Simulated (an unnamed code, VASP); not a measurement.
Two plane-wave programs on Se

```
Se
1.0
     9.46393    0.00000    0.00000
     0.00000    4.23709    0.00000
     0.00000    0.00000    6.69614
Se
8
Direct
  0.15969 0.25000 0.51389
  0.34031 0.75000 0.01389
  0.65969 0.25000 0.98611
  0.84031 0.75000 0.48611
  0.99799 0.75000 0.72573
  0.50201 0.25000 0.22573
  0.49799 0.75000 0.77427
  0.00201 0.25000 0.27427
```

Alike in both runs: functional PBE; k mesh 4 × 6 × 4; occupations gaussian, width 0.02 eV; no spin polarisation.

The unnamed code relaxed the structure, and its values are those at the end. VASP's run is a single point on that final structure, the one shown.

```csv
,VASP,unnamed code
version,VASP 6.6.1,unnamed code
potentials or method,"VASP PAW PBE potentials, release 64 (Se)","scalar-relativistic, plane waves, PAW"
plane-wave cutoff (eV),520,420
valence electrons in the cell,48,128
```

VASP gave:

```
gap on the k mesh at the Fermi level (eV) : 1.13
least direct gap on the mesh (eV)         : 1.13
pressure (GPa)                            : 0.1
rms of the force components (eV/Å)        : 0.033
```

Question: Which values does the unnamed code return?

Answer: gap on the k mesh at the Fermi level (eV): 1.13; least direct gap on the mesh (eV): 1.13; pressure (GPa): 0.0; rms of the force components (eV/Å): 0.001.

With one functional, cell and mesh, what is left measures potentials, basis and numerics. VASP's potentials hold 48 valence electrons a cell and the unnamed code's 128, so a difference there can come from the potentials and not from the codes.

Cost of the runs:

|  | unnamed code | VASP |
| --- | --- | --- |
| wall time | 11 min | not given |
| run on | 1 thread | 1 core |
| processor | Arm Neoverse V1 | Intel Xeon 8259CL |
| launch command | `dft run input.yaml --threads 1 --pin off --max-ram 2560MiB --backend cpu --events-out ev --progress --plain --runs-dir out` | `mpirun -np 1 vasp_std > vasp.out` |

Each run was timed once on a host shared with other jobs, which can slow it. The unnamed code's time covers its whole relaxation, of 14 steps. The unnamed code was a development build. These times show the scale of the cost.
